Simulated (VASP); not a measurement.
A run of VASP 6.6.1 is set up as follows.

Contents of INCAR:

```
  PREC = Accurate
  ENCUT = 500
  EDIFF = 1E-6
  ISMEAR = 0
  SIGMA = 0.1
  LREAL = False
  LASPH = True
  NELM = 120
  ALGO = Normal
  ISIF = 2
  LWAVE = False
  LCHARG = True
  GGA = PE
  LELF = True
  LVHAR = True
  NBANDS = 10
  GGA_COMPAT = False
```

KPOINTS

```
Automatic mesh
0
Gamma
  30 30 30
```

The input POSCAR:

```
Ir
1.0
    0.0000000000      1.9156000000      1.9156000000
    1.9156000000      0.0000000000      1.9156000000
    1.9156000000      1.9156000000      0.0000000000
Ir
1
Direct
    0.0000000000      0.0000000000      0.0000000000
```

Potentials or basis: VASP PAW PBE potentials, release 64 (Ir).

Launch:

```sh
$ cat potpaw_PBE.64/Ir/POTCAR > POTCAR
$ mpirun -np 1 vasp_std > vasp.out
```

What does it give for the band gap on the k mesh?

Zero (an odd number of electrons rules out a gap without spin polarisation).

Estimate the pressure.

12.2 GPa.

Caveat: the cell stands under pressure; spin-orbit coupling is left out, which moves the levels of the heavy elements.

The PBE single point behind this needed 70 s on one MPI rank of Intel Xeon 8481C. The host was shared with other jobs.
